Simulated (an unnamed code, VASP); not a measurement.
## ZnO: VASP beside the unnamed code

```
Zn O
1.0
     3.27910    0.00000    0.00000
     0.00000    5.29399    0.00000
     0.00000    0.00000   16.94660
Zn O
2 2
Direct
  0.75000 0.08139 0.50959
  0.25000 0.58139 0.49041
  0.75000 0.41861 0.47428
  0.25000 0.91861 0.52572
```

Alike in both runs: task relaxation of the atoms; functional PBE; k mesh 9 × 6 × 1; occupations fermi-dirac, width 0.02 eV; no spin polarisation.

|  | VASP | unnamed code |
| --- | --- | --- |
| version | VASP 6.6.1 | unnamed code |
| potentials or method | VASP PAW PBE potentials, release 64 (Zn, O), cutoff 520 eV | all-electron LAPW, scalar-relativistic |

|  | VASP | unnamed code | unnamed code less VASP |
| --- | --- | --- | --- |
| gap on the k mesh at the Fermi level, each at its own relaxed structure (eV) | 1.77 | 1.80 | +0.034 |

The unnamed code ran all-electron here, and VASP with PAW potentials.

How long it took:

|  | VASP | unnamed code |
| --- | --- | --- |
| wall time | not given | 5.3 min |
| run on | 1 core | 1 thread |
| processor | virtual AMD Turin | Intel Xeon Platinum 8488C (Sapphire Rapids) |
| launch command | `mpirun -np 1 vasp_std > vasp.out` | `dft run input.yaml --threads 1 --pin off --max-ram 3584MiB --backend cpu --events-out ev --progress --plain --runs-dir out` |

Each run was timed once on a host shared with other jobs, which can slow it. The unnamed code's time covers its whole relaxation, of 2 steps. The unnamed code was a development build.
